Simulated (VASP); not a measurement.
# WS2 (P-3m1) in VASP: notebook

Runs on WS2. Level: PBEsol+D3(BJ). Tasks: relaxation of shape and atoms at fixed volume, single point.

All numbers are computed with VASP 6.6.1; they aren't measurements. Logs are shortened: lines on timing, memory, paths and dates and some standing lists are left out, and cuts for length are marked.

### Step 1. The cell of the first run

The typed cell holds 6 atoms: a = 3.083 Å, b = 3.083 Å, c = 11.658 Å, α = 90.00°, β = 90.00°, γ = 120.00°.

### Step 2. Relaxation of shape and atoms at fixed volume, PBEsol+D3(BJ) (16.00 Å³/atom)

Contents of INCAR:

```
PREC = Accurate
ENCUT = 600
EDIFF = 1E-6
ISMEAR = 0
SIGMA = 0.02
LREAL = F
LASPH = T
NELM = 80
ALGO = Normal
ISIF = 4
LWAVE = F
LCHARG = F
GGA = PS
IVDW = 12
IBRION = 2
NSW = 50
EDIFFG = -0.01
```

Contents of KPOINTS:

```
Automatic mesh
0
Gamma
  12 12 4
```

Contents of POSCAR:

```
WS2
1.0
    3.0831287327      0.0000000000      0.0000000000
   -1.5415643663      2.6700678056      0.0000000000
    0.0000000000      0.0000000000     11.6581006325
W S
2 4
Direct
    0.3333333333      0.6666666667      0.7498630965
    0.6666666667      0.3333333333      0.2501369035
    0.3333333333      0.6666666667      0.1166360657
    0.6666666667      0.3333333333      0.6163640561
    0.3333333333      0.6666666667      0.3836359439
    0.6666666667      0.3333333333      0.8833639343
```

Potentials or basis: VASP PAW PBE potentials, release 64 (W_sv, S).

On the command line:

```sh
cat potpaw_PBE.64/W_sv/POTCAR potpaw_PBE.64/S/POTCAR > POTCAR
mpirun -np 1 vasp_std > vasp.out
```

OUTCAR:

```text
PREC = Accurate
   ENCUT = 600
   EDIFF = 1E-6
   ISMEAR = 0
   LREAL = F
   LASPH = T
   NELM = 80
   ISIF = 4
   GGA = PS
   IVDW = 12
   IBRION = 2
   NSW = 50
   EDIFFG = -0.01
 IVDW          = 12

 ion  position               nearest neighbor table
   1  0.333  0.667  0.750-   4 2.36   4 2.36   4 2.36   6 2.36   6 2.36   6 2.36
   2  0.667  0.333  0.250-   5 2.36   5 2.36   5 2.36   3 2.36   3 2.36   3 2.36
   3  0.333  0.667  0.117-   2 2.36   2 2.36   2 2.36
   4  0.667  0.333  0.616-   1 2.36   1 2.36   1 2.36
   5  0.333  0.667  0.384-   2 2.36   2 2.36   2 2.36
   6  0.667  0.333  0.883-   1 2.36   1 2.36   1 2.36

  LATTYP: Found a hexagonal cell.
 ALAT       =     3.0831287327
 C/A-ratio  =     3.7812565232

  Lattice vectors:

 A1 = (   3.0831287327,   0.0000000000,   0.0000000000)
 A2 = (  -1.5415643663,   2.6700678056,   0.0000000000)
 A3 = (   0.0000000000,   0.0000000000,  11.6581006325)

Analysis of symmetry for initial positions (statically):
=====================================================================
 Subroutine PRICEL returns:
 Original cell was already a primitive cell.

 Routine SETGRP: Setting up the symmetry group for a
 hexagonal supercell.

 Subroutine GETGRP returns: Found 12 space group operations
 (whereof 12 operations were pure point group operations)
 out of a pool of 24 trial point group operations.

The static configuration has the point symmetry D_3d.

Analysis of symmetry for dynamics (positions and initial velocities):
=====================================================================
 Subroutine PRICEL returns:
 Original cell was already a primitive cell.

 Routine SETGRP: Setting up the symmetry group for a
 hexagonal supercell.

 Subroutine GETGRP returns: Found 12 space group operations
 (whereof 12 operations were pure point group operations)
 out of a pool of 24 trial point group operations.

The dynamic configuration has the point symmetry D_3d.

 Subroutine INISYM returns: Found 12 space group operations
 (whereof 12 operations are pure point group operations),
 and found     1 'primitive' translations

----------------------------------------------------------------------------------------

                                     Primitive cell

  volume of cell :      95.9714

  direct lattice vectors                    reciprocal lattice vectors
     3.083128733  0.000000000  0.000000000     0.324345847  0.187261162  0.000000000
    -1.541564366  2.670067806  0.000000000     0.000000000  0.374522324  0.000000000
     0.000000000  0.000000000 11.658100633     0.000000000  0.000000000  0.085777266

  length of vectors
     3.083128733  3.083128733 11.658100633     0.374522324  0.374522324  0.085777266

  position of ions in fractional coordinates (direct lattice)
     0.333333333  0.666666667  0.749863097
     0.666666667  0.333333333  0.250136903
     0.333333333  0.666666667  0.116636066
     0.666666667  0.333333333  0.616364056
     0.333333333  0.666666667  0.383635944
     0.666666667  0.333333333  0.883363934

  ion indices of the primitive-cell ions
   primitive index   ion index
                 1           1
                 2           2
                 3           3
                 4           4
                 5           5
                 6           6

----------------------------------------------------------------------------------------

 KPOINTS: Automatic mesh

Automatic generation of k-mesh.
 Grid dimensions read from file:
 generate k-points for:   12   12    4

 Generating k-lattice:

  Cartesian coordinates                     Fractional coordinates (reciprocal lattice)
     0.027028821  0.015605097  0.000000000     0.083333333  0.000000000  0.000000000
     0.000000000  0.031210194  0.000000000     0.000000000  0.083333333  0.000000000
     0.000000000  0.000000000  0.021444317     0.000000000  0.000000000  0.250000000

  Length of vectors
     0.031210194  0.031210194  0.021444317

  Shift w.r.t. Gamma in fractional coordinates (k-lattice)
     0.000000000  0.000000000  0.000000000

 Subroutine IBZKPT returns following result:
 ===========================================

 Found     69 irreducible k-points:

 Following reciprocal coordinates:
            Coordinates               Weight
  0.000000  0.000000  0.000000      1.000000
  0.083333  0.000000  0.000000      6.000000
  0.166667 -0.000000  0.000000      6.000000
  0.250000  0.000000  0.000000      6.000000
  0.333333 -0.000000  0.000000      6.000000
  0.416667  0.000000  0.000000      6.000000
[... 16 lines left out ...]
  0.166667 -0.000000  0.250000      6.000000
  0.000000  0.166667  0.250000      6.000000
 [... further k-points ...]
   k-points           NKPTS =     69   k-points in BZ     NKDIM =     69   number of bands    NBANDS=     31
   number of dos      NEDOS =    301   number of ions     NIONS =      6
   total plane-waves  NPLWV =  75264
   dimension x,y,z NGX =    28 NGY =   28 NGZ =   96
   dimension x,y,z NGXF=    56 NGYF=   56 NGZF=  192
   ions per type =               2   4
   NGX,Y,Z   is equivalent  to a cutoff of  15.10, 15.10, 13.69 a.u.
   NGXF,Y,Z  is equivalent  to a cutoff of  30.20, 30.20, 27.38 a.u.
 SYSTEM =  unknown system
   PREC   = accura    normal or accurate (medium, high low for compatibility)
   ISTART =      0    job   : 0-new  1-cont  2-samecut
   ICHARG =      2    charge: 1-file 2-atom 10-const
   ISPIN  =      1    spin polarized calculation?
   LNONCOLLINEAR =      F non collinear calculations
   LSORBIT =      F    spin-orbit coupling
   LASPH  =      T    aspherical Exc in radial PAW
   ENCUT  =  600.0 eV  44.10 Ry    6.64 a.u.   6.16  6.16 23.28*2*pi/ulx,y,z
   NELM   =     80;   NELMIN=  2; NELMDL= -5     # of ELM steps
   EDIFF  = 0.1E-05   stopping-criterion for ELM
   LREAL  =      F    real-space projection
   EDIFFG = -.1E-01   stopping-criterion for IOM
   NSW    =     50    number of steps for IOM
   IBRION =      2    ionic relax: 0-MD 1-quasi-New 2-CG
   NFREE  =      1    steps in history (QN), initial steepest desc. (CG)
   ISIF   =      4    stress and relaxation
   ISYM   =      2    0-nonsym 1-usesym 2-fastsym
   POTIM  = 0.5000    time-step for ionic-motion
   TEBEG  =    0.0;   TEEND  =   0.0 temperature during run
   PSTRESS=    0.0 pullay stress
   NELECT =      52.0000    total number of electrons
   NUPDOWN=      -1.0000    fix difference up-down
   EMIN   =  10.00;   EMAX   =-10.00  energy-range for DOS
   EFERMI =   0.00;   METHOD = LEGACY
   ISMEAR =     0;   SIGMA  =   0.02  broadening in eV -4-tet -1-fermi 0-gaus
   EFERMI_NEDOS =   21; number of points for ismear=-14 and -15
   IALGO  =     38    algorithm
   IMIX   =      4    mixing-type and parameters
     AMIX     =   0.40;   BMIX     =  1.00
     AMIX_MAG =   1.60;   BMIX_MAG =  1.00
  volume/ion in A,a.u.               =      16.00       107.94
  Fermi-wavevector in a.u.,A,eV,Ry     =   1.334634  2.522092 24.235332  1.781247
  Thomas-Fermi vector in A             =   2.463400
   LORBIT       =      0    0 simple, 1 ext, 2 COOP (PROOUT), +10 PAW based schemes
   GGA     = PS    functional components
   LHFCALC =     F    Hartree Fock is set to
   AEXX    =    0.0000 exact exchange contribution
   IVDW    =    12    specifies the selected vdW correction
   LEPSILON=     F    determine dielectric tensor
   LRPA    =     F    only Hartree local field effects (RPA)
 conjugate gradient relaxation of ions
 non-spin polarized calculation
 Gauss-broadening in eV      SIGMA  =   0.02
  energy-cutoff  :      600.00
  volume of cell :       95.97
 maximum number of plane-waves:      3228
 NGX is ok and might be reduce to    28
   NGX = 13   NGY = 13   NGZ = 47

--------------------------------------- Ionic step        1  -------------------------------------------

 number of electron      52.0000003 magnetization

 Free energy of the ion-electron system (eV)
  ---------------------------------------------------
  ext. energy  EPLUGINS =         0.00000000
  ---------------------------------------------------
  free energy    TOTEN  =       -50.31139735 eV

  energy without entropy =      -50.31139735  energy(sigma->0) =      -50.31139735

------------------------ aborting loop because EDIFF is reached ----------------------------------------

 Edisp (eV)   -2.57585

 E8    (eV) :    -1.6718

  FORCE on cell =-STRESS in cart. coord.  units (eV):
  Direction    XX          YY          ZZ          XY          YZ          ZX
  --------------------------------------------------------------------------------------
  -------------------------------------------------------------------------------------
  Total       3.66450     3.66450     4.13141     0.00000    -0.00000     0.00000
  in kB      61.17643    61.17643    68.97115     0.00000    -0.00000     0.00000
  external pressure =       63.77 kB  Pullay stress =        0.00 kB
[... 157 lines left out ...]
  energy  without entropy=      -52.9226175300  energy(sigma->0) =      -52.92261753

--------------------------------------- Ionic step        5  -------------------------------------------

 number of electron      51.9999999 magnetization

 Free energy of the ion-electron system (eV)
  ---------------------------------------------------
  ext. energy  EPLUGINS =         0.00000000
  ---------------------------------------------------
  free energy    TOTEN  =       -50.34463284 eV

  energy without entropy =      -50.34463284  energy(sigma->0) =      -50.34463284

 E-fermi :   9.2537     XC(G=0): -11.7722

 val. band max:        8.9474424982   @ k =   0.0000   0.0000   0.0000
 cond. band min:       9.4964101831   @ k =   0.1667   0.1667   0.0000
 fundamental gap:      0.5489676849
 Fermi energy:         9.2536541325

 k-point     1 :       0.0000    0.0000    0.0000
  band No.  band energies     occupation
      1     -65.7368      2.00000
      2     -65.7367      2.00000
      3     -30.0610      2.00000
      4     -30.0608      2.00000
      5     -29.8109      2.00000
      6     -29.8109      2.00000
[... 805 lines left out ...]
     30      11.0839      0.00000
     31      11.2312      0.00000

 [... further k-points ...]

------------------------ aborting loop because EDIFF is reached ----------------------------------------

 Edisp (eV)   -2.57870

 E8    (eV) :    -1.6741

  FORCE on cell =-STRESS in cart. coord.  units (eV):
  Direction    XX          YY          ZZ          XY          YZ          ZX
  --------------------------------------------------------------------------------------
  -------------------------------------------------------------------------------------
  Total       1.53643     1.53643     1.56795     0.00000    -0.00000    -0.00000
  in kB      25.64962    25.64962    26.17585     0.00000    -0.00000    -0.00000
  external pressure =       25.83 kB  Pullay stress =        0.00 kB
[... 21 lines left out ...]
  FREE ENERGIE OF THE ION-ELECTRON SYSTEM (eV)
  ---------------------------------------------------
  free  energy   TOTEN  =       -52.9233311167 eV

  energy  without entropy=      -52.9233311167  energy(sigma->0) =      -52.92333112

 reached required accuracy - stopping structural energy minimisation
```

It took 21 min on 1 thread of Intel Xeon 8259CL, shared host; peak memory 0.4 GiB.

What came out:

| Property | Result |
| --- | --- |
| Free energy | -52.9233 eV |
| Energy gained by relaxing | 6.0 meV/atom |
| Ionic steps | 5 |
| Pressure after relaxing | 2.6 GPa |
| Largest force after relaxing | 0.007 eV/Å |
| Band gap on the k mesh | 0.55 eV (least direct gap 1.97 eV) |
| Dispersion energy per atom | -0.430 eV |

Forces on the atoms (eV/Å):
```
W    0.000  0.000  0.002
W    0.000  0.000 -0.002
S    0.000  0.000 -0.007
S    0.000  0.000 -0.002
S    0.000  0.000  0.002
S    0.000  0.000  0.007
```

The path:
```csv
step,energy change (eV),largest force (eV/Å),pressure (GPa),volume (Å³)
1,0.0000,0.5964,6.38,95.97
2,-0.0252,0.1126,2.72,95.97
3,-0.0271,0.0367,3.46,95.97
4,-0.0354,0.0164,2.83,95.97
5,-0.0361,0.0071,2.58,95.97
```

Final structure:
```
W S
1.0
     3.09654    0.00000    0.00000
    -1.54827    2.68169    0.00000
     0.00000    0.00000   11.55730
W S
2 4
Cartesian
  0.0000 1.7878 8.6667
  1.5483 0.8939 2.8906
  0.0000 1.7878 1.3157
  1.5483 0.8939 7.0918
  0.0000 1.7878 4.4655
  1.5483 0.8939 10.2416
```

Levels at points of the mesh, in eV from the valence-band top:
```tsv
k point	band 22	band 23	band 24	band 25	band 26	band 27	band 28	band 29	band 30	band 31
(0.00, 0.00, 0.00)	-2.29	-2.29	-1.74	-1.14	0.00	2.12	2.12	2.20	2.20	2.22
(0.50, 0.00, 0.00)	-3.02	-2.25	-2.14	-1.78	-1.77	2.33	2.36	2.42	2.91	2.99
(0.00, 0.00, 0.50)	-2.36	-2.36	-2.36	-0.30	-0.29	2.15	2.15	2.15	2.15	2.39
(0.50, 0.00, 0.50)	-3.31	-2.01	-2.00	-1.92	-1.92	2.36	2.36	2.73	2.73	3.30
```

Caveat: the PAW data sets were made with another functional, which shifts forces and pressure a little; spin-orbit coupling is left out, which moves the levels of the heavy elements.

### Step 3. Single point, PBEsol+D3(BJ) (strain along c alone, the other axes held: +1.0 %, then relaxed in part)

Contents of INCAR:

```
PREC     = Accurate       # precision mode
ENCUT    = 520            # plane-wave cutoff, eV
EDIFF    = 1E-6           # SCF threshold, eV
ISMEAR   = 0              # smearing method
SIGMA    = 0.02           # smearing width, eV
LREAL    = F              # projectors in reciprocal space
LASPH    = T              # aspherical terms in the spheres
NELM     = 80             # most SCF steps
ALGO     = Normal         # electronic algorithm
ISIF     = 2              # what is computed and relaxed
LWAVE    = F              # write WAVECAR
LCHARG   = F              # write CHGCAR
GGA      = PS             # functional
IVDW     = 12             # dispersion correction
NBANDS   = 35             # bands
```

Contents of KPOINTS:

```
regular mesh
0
Gamma
  12 12 4
```

Contents of POSCAR:

```
WS2
1.0
    3.1147089379      0.0000000000      0.0000000000
   -1.5573544689      2.6974170656      0.0000000000
    0.0000000000      0.0000000000     11.8942708026
W S
2 4
Direct
    0.3333333333      0.6666666667      0.7498307561
    0.6666666667      0.3333333333      0.2501692439
    0.3333333333      0.6666666667      0.1178404373
    0.6666666667      0.3333333333      0.6175034088
    0.3333333333      0.6666666667      0.3824965912
    0.6666666667      0.3333333333      0.8821595627
```

Potentials or basis: VASP PAW PBE potentials, release 64 (W_sv, S).

On the command line:

```sh
cat potpaw_PBE.64/W_sv/POTCAR potpaw_PBE.64/S/POTCAR > POTCAR
mpirun -np 1 vasp_std > vasp.out
```

Wall time 6.6 min (1 thread of Intel Xeon 8259CL, shared host); peak memory 0.35 GiB.

The run converged. Its results:

```yaml
Free_energy: -52.9428 eV
Pressure: -0.2 GPa
Largest_force: 0.024 eV/Å
Band_gap_on_the_k_mesh: 0.74 eV (least direct gap 1.94 eV)
Dispersion_energy_per_atom: -0.412 eV
```

Forces in eV/Å, atoms in the order of the input:
```
W    0.000  0.000  0.002
W    0.000  0.000 -0.002
S    0.000  0.000 -0.024
S    0.000  0.000 -0.019
S    0.000  0.000  0.019
S    0.000  0.000  0.024
```

Stress tensor (GPa, compression positive):
```
 0.00  0.00  0.00
 0.00  0.00  0.00
 0.00  0.00 -0.73
```

Levels at points of the mesh, in eV from the valence-band top:
```tsv
k point	band 23	band 24	band 25	band 26	band 27	band 28	band 29	band 30
(0.00, 0.00, 0.00)	-2.21	-1.53	-1.33	0.00	2.30	2.30	2.30	2.30
(0.50, 0.00, 0.00)	-2.05	-1.93	-1.72	-1.66	2.39	2.45	2.50	3.00
(0.00, 0.00, 0.50)	-2.25	-2.25	-0.32	-0.32	2.28	2.28	2.28	2.28
(0.50, 0.00, 0.50)	-1.89	-1.88	-1.77	-1.77	2.41	2.41	2.79	2.80
```

Caveat: the cell differs from its parent crystal (strain along c alone, the other axes held: +1.0 %, then relaxed in part); the PAW data sets were made with another functional, which shifts forces and pressure a little; spin-orbit coupling is left out, which moves the levels of the heavy elements.
